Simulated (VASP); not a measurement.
# Nb (Im-3m) in VASP: density of states with PBE

Aim: the density of states of Nb with PBE.

All numbers are computed with VASP 6.6.1; they aren't measurements. Logs are shortened: lines on timing, memory, paths and dates and some standing lists are left out, and cuts for length are marked.

## (1) The cell of the first run

The structure is cubic, space group Im-3m (No. 229). The conventional cell has a = 3.310 Å, b = 3.310 Å, c = 3.310 Å, α = 90.00°, β = 90.00°, γ = 90.00°. Nb (site symmetry m-3m) has 14 Nb at 2.87 to 3.31 Å within 3.8 Å.

## (2) Density of states, PBE

Contents of POSCAR:

```
Nb
1.0
   -1.6548802188      1.6548802188      1.6548802188
    1.6548802188     -1.6548802188      1.6548802188
    1.6548802188      1.6548802188     -1.6548802188
Nb
1
Direct
    0.0000000000      0.0000000000      0.0000000000
```

Contents of INCAR.step1:

```
ALGO = Normal
EDIFF = 1E-7
ENCUT = 520
GGA = PE
ISIF = 2
ISMEAR = -1
LASPH = T
LCHARG = T
LMAXMIX = 4
LREAL = F
LWAVE = F
NBANDS = 12
NELM = 80
PREC = Accurate
SIGMA = 0.08
```

Contents of KPOINTS.step1:

```
k-points
0
Gamma
  16 16 16
```

Contents of INCAR.step2:

```
ALGO = Normal
EDIFF = 1E-7
ENCUT = 520
GGA = PE
ICHARG = 11
ISIF = 2
ISMEAR = -5
LASPH = T
LCHARG = F
LMAXMIX = 4
LORBIT = 11
LREAL = F
LWAVE = F
NBANDS = 12
NEDOS = 2001
NELM = 80
PREC = Accurate
SIGMA = 0.08
```

Contents of KPOINTS.step2:

```
k-points
0
Gamma
  24 24 24
```

Potentials or basis: VASP PAW PBE potentials, release 64 (Nb_sv).

Launch:

```sh
$ cat potpaw_PBE.64/Nb_sv/POTCAR > POTCAR
$ cp INCAR.step1 INCAR
$ cp KPOINTS.step1 KPOINTS
$ mpirun -np 1 vasp_std > vasp.out
$ cp INCAR.step2 INCAR
$ cp KPOINTS.step2 KPOINTS
$ mpirun -np 1 vasp_std > vasp.out
```

OUTCAR:

```text
EDIFF = 1E-7
   ENCUT = 520
   GGA = PE
   ICHARG = 11
   ISIF = 2
   ISMEAR = -5
   LASPH = T
   LORBIT = 11
   LREAL = F
   NELM = 80
   PREC = Accurate

 ion  position               nearest neighbor table
   1  0.000  0.000  0.000-

  LATTYP: Found a body centered cubic cell.
 ALAT       =     3.3097604376

  Lattice vectors:

 A1 = (  -1.6548802188,   1.6548802188,   1.6548802188)
 A2 = (   1.6548802188,  -1.6548802188,   1.6548802188)
 A3 = (   1.6548802188,   1.6548802188,  -1.6548802188)

Analysis of symmetry for initial positions (statically):
=====================================================================
 Subroutine PRICEL returns:
 Original cell was already a primitive cell.

 Routine SETGRP: Setting up the symmetry group for a
 body centered cubic supercell.

 Subroutine GETGRP returns: Found 48 space group operations
 (whereof 48 operations were pure point group operations)
 out of a pool of 48 trial point group operations.

The static configuration has the point symmetry O_h .

Analysis of symmetry for dynamics (positions and initial velocities):
=====================================================================
 Subroutine PRICEL returns:
 Original cell was already a primitive cell.

 Routine SETGRP: Setting up the symmetry group for a
 body centered cubic supercell.

 Subroutine GETGRP returns: Found 48 space group operations
 (whereof 48 operations were pure point group operations)
 out of a pool of 48 trial point group operations.

The dynamic configuration has the point symmetry O_h .

 Subroutine INISYM returns: Found 48 space group operations
 (whereof 48 operations are pure point group operations),
 and found     1 'primitive' translations

----------------------------------------------------------------------------------------

                                     Primitive cell

  volume of cell :      18.1284

  direct lattice vectors                    reciprocal lattice vectors
    -1.654880219  1.654880219  1.654880219     0.000000000  0.302136671  0.302136671
     1.654880219 -1.654880219  1.654880219     0.302136671  0.000000000  0.302136671
     1.654880219  1.654880219 -1.654880219     0.302136671  0.302136671  0.000000000

  length of vectors
     2.866336619  2.866336619  2.866336619     0.427285778  0.427285778  0.427285778

  position of ions in fractional coordinates (direct lattice)
     0.000000000  0.000000000  0.000000000

  ion indices of the primitive-cell ions
   primitive index   ion index
                 1           1

----------------------------------------------------------------------------------------

 KPOINTS: k-points

Automatic generation of k-mesh.
 Grid dimensions read from file:
 generate k-points for:   24   24   24

 Generating k-lattice:

  Cartesian coordinates                     Fractional coordinates (reciprocal lattice)
     0.000000000  0.012589028  0.012589028     0.041666667  0.000000000  0.000000000
     0.012589028  0.000000000  0.012589028     0.000000000  0.041666667  0.000000000
     0.012589028  0.012589028  0.000000000     0.000000000  0.000000000  0.041666667

  Length of vectors
     0.017803574  0.017803574  0.017803574

  Shift w.r.t. Gamma in fractional coordinates (k-lattice)
     0.000000000  0.000000000  0.000000000

 TETIRR: Found  16469 inequivalent tetrahedra from    82944

 Subroutine IBZKPT returns following result:
 ===========================================

 Found    413 irreducible k-points:

 Following reciprocal coordinates:
            Coordinates               Weight
  0.000000  0.000000  0.000000      1.000000
  0.041667  0.000000  0.000000     12.000000
  0.083333  0.000000  0.000000     12.000000
  0.125000  0.000000  0.000000     12.000000
  0.166667  0.000000  0.000000     12.000000
  0.208333  0.000000  0.000000     12.000000
[... 16 lines left out ...]
  0.416667  0.041667  0.000000     48.000000
  0.458333  0.041667  0.000000     48.000000
 [... further k-points ...]
   k-points           NKPTS =    413   k-points in BZ     NKDIM =    413   number of bands    NBANDS=     12
   number of dos      NEDOS =   2001   number of ions     NIONS =      1
   total plane-waves  NPLWV =  13824
   dimension x,y,z NGX =    24 NGY =   24 NGZ =   24
   dimension x,y,z NGXF=    48 NGYF=   48 NGZF=   48
   ions per type =               1
   NGX,Y,Z   is equivalent  to a cutoff of  13.92, 13.92, 13.92 a.u.
   NGXF,Y,Z  is equivalent  to a cutoff of  27.84, 27.84, 27.84 a.u.
 SYSTEM =  unknown system
   PREC   = accura    normal or accurate (medium, high low for compatibility)
   ISTART =      0    job   : 0-new  1-cont  2-samecut
   ICHARG =     11    charge: 1-file 2-atom 10-const
   ISPIN  =      1    spin polarized calculation?
   LNONCOLLINEAR =      F non collinear calculations
   LSORBIT =      F    spin-orbit coupling
   LASPH  =      T    aspherical Exc in radial PAW
   ENCUT  =  520.0 eV  38.22 Ry    6.18 a.u.   5.33  5.33  5.33*2*pi/ulx,y,z
   NELM   =     80;   NELMIN=  2; NELMDL=  0     # of ELM steps
   EDIFF  = 0.1E-06   stopping-criterion for ELM
   LREAL  =      F    real-space projection
   EDIFFG = 0.1E-05   stopping-criterion for IOM
   NSW    =      0    number of steps for IOM
   IBRION =     -1    ionic relax: 0-MD 1-quasi-New 2-CG
   NFREE  =      0    steps in history (QN), initial steepest desc. (CG)
   ISIF   =      2    stress and relaxation
   ISYM   =      2    0-nonsym 1-usesym 2-fastsym
   POTIM  = 0.5000    time-step for ionic-motion
   TEBEG  =    0.0;   TEEND  =   0.0 temperature during run
   PSTRESS=    0.0 pullay stress
   NELECT =      13.0000    total number of electrons
   NUPDOWN=      -1.0000    fix difference up-down
   EMIN   =  10.00;   EMAX   =-10.00  energy-range for DOS
   EFERMI =   0.00;   METHOD = LEGACY
   ISMEAR =    -5;   SIGMA  =   0.08  broadening in eV -4-tet -1-fermi 0-gaus
   EFERMI_NEDOS =   21; number of points for ismear=-14 and -15
   IALGO  =     38    algorithm
   IMIX   =      4    mixing-type and parameters
     AMIX     =   0.40;   BMIX     =  1.00
     AMIX_MAG =   1.60;   BMIX_MAG =  1.00
  volume/ion in A,a.u.               =      18.13       122.34
  Fermi-wavevector in a.u.,A,eV,Ry     =   1.465332  2.769076 29.214403  2.147198
  Thomas-Fermi vector in A             =   2.581202
   LORBIT       =     11    0 simple, 1 ext, 2 COOP (PROOUT), +10 PAW based schemes
   GGA     = PE    functional components
   LHFCALC =     F    Hartree Fock is set to
   AEXX    =    0.0000 exact exchange contribution
   IVDW    =     0    specifies the selected vdW correction
   LEPSILON=     F    determine dielectric tensor
   LRPA    =     F    only Hartree local field effects (RPA)
 non-spin polarized calculation
 Fermi weights with tetrahedron method with Bloechl corrections
  energy-cutoff  :      520.00
  volume of cell :       18.13
 maximum number of plane-waves:       500
 NGX is ok and might be reduce to    24

 number of electron      13.0000000 magnetization

 Free energy of the ion-electron system (eV)
  ---------------------------------------------------
  ext. energy  EPLUGINS =         0.00000000
  ---------------------------------------------------
  free energy    TOTEN  =       -10.21634031 eV

  energy without entropy =      -10.21634031  energy(sigma->0) =      -10.21634031

 E-fermi :  11.0796     XC(G=0): -12.4660

 val. band max:       11.1235188644   @ k =  -0.2083   0.2083   0.1250
 cond. band min:      11.0943326274   @ k =   0.1250   0.0000   0.0000
 fundamental gap:     -0.0291862370
 Fermi energy:        11.0795752675

 k-point     1 :       0.0000    0.0000    0.0000
  band No.  band energies     occupation
      1     -43.2814      2.00000
      2     -18.5926      2.00000
      3     -18.5926      2.00000
      4     -18.5926      2.00000
      5       5.1555      2.00000
      6      11.4609      0.00000
      7      11.4609      0.00000
      8      11.4609      0.00000
      9      14.3489      0.00000
     10      14.3489      0.00000
     11      25.2911      0.00000
     12      25.2911      0.00000

 k-point     2 :       0.0417    0.0000    0.0000
  band No.  band energies     occupation
      1     -43.2774      2.00000
      2     -18.6171      2.00000
      3     -18.6001      2.00000
      4     -18.5928      2.00000
      5       5.2273      2.00000
      6      11.4162      0.00000
      7      11.4511      0.00000
      8      11.5289      0.00000
      9      14.2772      0.00000
     10      14.3486      0.00000
     11      25.3513      0.00000
     12      25.4156      0.00000

 k-point     3 :       0.0833    0.0000    0.0000
  band No.  band energies     occupation
      1     -43.2657      2.00000
      2     -18.6885      2.00000
      3     -18.6218      2.00000
      4     -18.5934      2.00000
      5       5.4377      2.00000
      6      11.2885     -0.02076
      7      11.4146      0.00000
      8      11.7320      0.00000
      9      14.0988      0.00000
     10      14.3504      0.00000
     11      25.5150      0.00000
     12      25.7847      0.00000

 k-point     4 :       0.1250    0.0000    0.0000
  band No.  band energies     occupation
      1     -43.2471      2.00000
      2     -18.8007      2.00000
      3     -18.6562      2.00000
      4     -18.5944      2.00000
      5       5.7704      2.00000
      6      11.0943      0.78475
      7      11.3332     -0.00612
      8      12.0657      0.00000
      9      13.9005      0.00000
     10      14.3598      0.00000
     11      25.7234      0.00000
     12      26.3731      0.00000

 k-point     5 :       0.1667    0.0000    0.0000
  band No.  band energies     occupation
      1     -43.2226      2.00000
      2     -18.9447      2.00000
      3     -18.7006      2.00000
      4     -18.5956      2.00000
      5       6.1950      2.00000
      6      10.8555      2.07211
      7      11.2002     -0.18762
      8      12.5227      0.00000
      9      13.7708      0.00000
     10      14.3838      0.00000
     11      25.8647      0.00000
     12      27.1186      0.00000
[... 228 lines left out ...]
      1     -43.0884      2.00000
      2     -19.6750      2.00000
      3     -18.9370      2.00000
      4     -18.6118      2.00000
      5       7.5917      2.00000
      6       9.7851      2.00000
      7      11.6504     -0.03234
      8      14.1808      0.00000
      9      14.8314      0.00000
     10      15.7676      0.00000
     11      23.9284      0.00000
     12      24.9301      0.00000

 k-point    22 :       0.3750    0.0417    0.0000
  band No.  band energies     occupation
      1     -43.0661      2.00000
      2     -19.7890      2.00000
      3     -18.9759      2.00000
      4     -18.6131      2.00000
      5       7.5527      2.00000
      6       9.6323      2.00000
      7      12.2197      0.00000
      8      14.3199      0.00000
      9      14.9521      0.00000
     10      16.5085      0.00000
     11      23.3901      0.00000
     12      24.0848      0.00000

 k-point    23 :       0.4167    0.0417    0.0000
  band No.  band energies     occupation
      1     -43.0503      2.00000
      2     -19.8688      2.00000
      3     -19.0032      2.00000
      4     -18.6140      2.00000
      5       7.4910      2.00000
      6       9.5274      2.00000
      7      12.7592      0.00000
      8      14.3730      0.00000
      9      15.0695      0.00000
     10      17.1119      0.00000
     11      23.0016      0.00000
     12      23.4172      0.00000

 k-point    24 :       0.4583    0.0417    0.0000
  band No.  band energies     occupation
      1     -43.0421      2.00000
      2     -19.9098      2.00000
      3     -19.0173      2.00000
      4     -18.6144      2.00000
      5       7.4506      2.00000
      6       9.4742      2.00000
      7      13.1105      0.00000
      8      14.3557      0.00000
      9      15.1483      0.00000
     10      17.4607      0.00000
     11      22.7977      0.00000
     12      23.0438      0.00000

 [... further k-points ...]
[... 5 lines left out ...]
  --------------------------------------------------------------------------------------
  -------------------------------------------------------------------------------------
  Total       -0.0809184     -0.0809184     -0.0809184      0.0000000      0.0000000      0.0000000
  in kB       -7.1515162     -7.1515162     -7.1515162      0.0000000      0.0000000      0.0000000
  external PRESSURE =      -7.1515162 kB  Pullay stress =       0.0000000 kB

 VOLUME and BASIS-vectors are now :
 -----------------------------------------------------------------------------
  energy-cutoff  :      520.00
  volume of cell :       18.13
      direct lattice vectors                 reciprocal lattice vectors
    -1.654880219  1.654880219  1.654880219     0.000000000  0.302136671  0.302136671
     1.654880219 -1.654880219  1.654880219     0.302136671  0.000000000  0.302136671
     1.654880219  1.654880219 -1.654880219     0.302136671  0.302136671  0.000000000

 POSITION                                       TOTAL-FORCE (eV/Angst)
 -----------------------------------------------------------------------------------
      0.00000      0.00000      0.00000         0.000000      0.000000      0.000000
 -----------------------------------------------------------------------------------
    total drift:                               -0.000000     -0.000000      0.000000

  FREE ENERGIE OF THE ION-ELECTRON SYSTEM (eV)
  ---------------------------------------------------
  free  energy   TOTEN  =       -10.2163403134 eV

  energy  without entropy=      -10.2163403134  energy(sigma->0) =      -10.21634031

 total charge

# of ion       s       p       d       tot
------------------------------------------
    1        2.221   5.997   2.497  10.715
```

It took 1.9 min on 1 thread of Intel Xeon 8259CL, shared host; peak memory 0.23 GiB.

Results:

```
Valence electrons inside the program's atomic spheres : Nb 10.71
```

Caveat: tetrahedron occupations give inexact forces and stress in metals.
